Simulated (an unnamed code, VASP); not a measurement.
**Two plane-wave programs on NbTe7**

The input INCAR:

```
PREC = Accurate
ENCUT = 600
EDIFF = 1E-6
ISMEAR = 0
SIGMA = 0.2
LREAL = F
LASPH = T
NELM = 100
ALGO = Normal
ISIF = 3
LWAVE = F
LCHARG = F
GGA = PE
IBRION = 2
NSW = 36
EDIFFG = -0.08
```

Contents of KPOINTS:

```
regular mesh
0
Gamma
  3 3 2
```

Contents of POSCAR:

```
NbTe7
1.0
    6.1680771100      0.0000000000      0.0000000000
   -3.0840385600      5.3417114700      0.0000000000
    0.0000000000      0.0000000000      7.6160567700
Nb Te
1 7
Direct
    0.0000000000      0.0000000000      0.5000000000
    0.5000000000      0.0000000000      0.5000000000
    0.0000000000      0.5000000000      0.5000000000
    0.5000000000      0.5000000000      0.5000000000
    0.3333333300      0.6666666700      0.8529966800
    0.6666666700      0.3333333300      0.1470033200
    0.0000000000      0.0000000000      0.1738609200
    0.0000000000      0.0000000000      0.8261390800
```

Input for the unnamed code:

```yaml
crystal:
  lattice:
    - [6.16807711, 0.0, 0.0]
    - [-3.08403856, 5.34171147, 0.0]
    - [0.0, 0.0, 7.61605677]
  atoms:
    - { symbol: Nb, position: [0.0, 0.0, 0.5] }
    - { symbol: Te, position: [0.5, 0.0, 0.5] }
    - { symbol: Te, position: [0.0, 0.5, 0.5] }
    - { symbol: Te, position: [0.5, 0.5, 0.5] }
    - { symbol: Te, position: [0.33333333, 0.66666667, 0.85299668] }
    - { symbol: Te, position: [0.66666667, 0.33333333, 0.14700332] }
    - { symbol: Te, position: [0.0, 0.0, 0.17386092] }
    - { symbol: Te, position: [0.0, 0.0, 0.82613908] }
basis:
  ecutwfc: 420
kpoints:
  mp_grid: { grid: [3, 3, 2] }
hamiltonian:
  xc: pbe
scf:
  occupations: { method: gaussian, width: 0.2 }
  lower_state_search: "off"
output:
  forces: true
  stress: true
  eigenvalues: true
relax:
  adjacent_minimum: "off"
  f_tol: 0.08
  max_steps: 16
  cell: { stress_tol: 0.8 }
```

Alike in both runs: task relaxation of cell and atoms; functional PBE; k mesh 3 × 3 × 2; occupations gaussian, width 0.2 eV; no spin polarisation.

|  | VASP | unnamed code |
| --- | --- | --- |
| version | VASP 6.6.1 | unnamed code |
| potentials or method | VASP PAW PBE potentials, release 64 (Nb_sv, Te), cutoff 600 eV | scalar-relativistic, plane waves, PAW |
| valence electrons in the cell | 55 | 125 |

|  | VASP | unnamed code | unnamed code less VASP |
| --- | --- | --- | --- |
| gap on the k mesh at the Fermi level, each at its own relaxed structure (eV) | none | none | - |
| relaxed volume (Å³/atom) | 37.65 | 38.12 | +0.474 |
| relaxed cell length with the largest relative difference (Å) | 8.184 | 8.220 | +0.0359 |

A gap of «none» marks a metal or a gap that the smearing closes. VASP's potentials hold 55 valence electrons a cell and the unnamed code's 125, so a difference there can come from the potentials and not from the codes.

The k mesh is coarse, so the values compare programs but aren't converged. Neither program's run includes spin-orbit coupling. Noted on VASP's run: the volume moved by over 15 %.

How long it took:

|  | unnamed code | VASP |
| --- | --- | --- |
| wall time | 50 s | not given |
| run on | 1 thread | 1 core |
| processor | Intel Xeon Platinum 8259CL (Skylake/Cascade Lake) | AMD EPYC 7R13 (Zen 3) |
| launch command | `dft run input.yaml --threads 1 --pin off --max-ram 2560MiB --backend cpu --events-out ev --progress --plain --runs-dir out` | `mpirun -np 1 vasp_std > vasp.out` |

Each time is that of a single run on a host shared with other jobs, which can slow it. The unnamed code's time covers its whole relaxation, of 6 steps. The unnamed code was a development build. These times show the scale of the cost.
